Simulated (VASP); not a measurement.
TiRe: single point with LDA

The system is TiRe.

```
CELL_PARAMETERS angstrom
3.11800 0.00000 0.00000
0.00000 3.11800 0.00000
0.00000 0.00000 3.11800
ATOMIC_POSITIONS crystal
Ti 0.50092 0.50058 0.50035
Re 0.99976 0.99985 0.99991
```

* Program: VASP 6.6.1
* Task: single point
* Functional: LDA
* Potentials or basis: VASP PAW LDA potentials, release 64 (Ti_sv, Re)
* Cutoff: 600 eV
* k mesh: 4 × 4 × 4
* Occupations: fermi-dirac, width 0.05 eV
* Spin: no spin polarisation
* Dipole correction: no
* Further INCAR settings: ALGO = Normal; EDIFF = 1e-06; NBANDS = 16

```
Pressure               : -13.5 GPa
Largest force          : 0.048 eV/Å
Band gap on the k mesh : zero (an odd number of electrons rules out a gap without spin polarisation)
```

Forces in eV/Å, atoms in the order of the input:
```
Ti  -0.038 -0.024 -0.015
Re   0.038  0.024  0.015
```

Levels at points of the mesh, in eV from the Fermi level:
| k point | band 8 | band 9 | band 10 | band 11 | band 12 | band 13 |
| --- | --- | --- | --- | --- | --- | --- |
| (0.00, 0.00, 0.00) | -0.20 | -0.20 | -0.20 | 2.71 | 2.71 | 4.59 |
| (0.50, 0.00, 0.00) | -0.40 | -0.40 | -0.24 | 1.30 | 1.31 | 1.33 |
| (0.00, 0.50, 0.00) | -0.40 | -0.40 | -0.24 | 1.30 | 1.31 | 1.33 |
| (0.00, 0.00, 0.50) | -0.40 | -0.40 | -0.24 | 1.29 | 1.31 | 1.33 |
| (0.50, 0.50, 0.00) | -2.13 | 1.57 | 1.57 | 2.26 | 2.72 | 2.90 |
| (0.00, 0.50, 0.50) | -2.13 | 1.57 | 1.57 | 2.26 | 2.72 | 2.90 |
| (0.50, 0.00, 0.50) | -2.13 | 1.57 | 1.57 | 2.26 | 2.72 | 2.90 |
| (0.50, 0.50, 0.50) | -0.79 | -0.79 | -0.79 | 2.85 | 2.85 | 3.57 |

It took 13 s on 1 thread of Intel Xeon 8481C (shared host), peak memory 0.16 GiB.

Caveat: the k points lie up to 0.50 Å⁻¹ apart, too coarse for converged energies and pressures of a metal; spin-orbit coupling is left out, which moves the levels of the heavy elements.
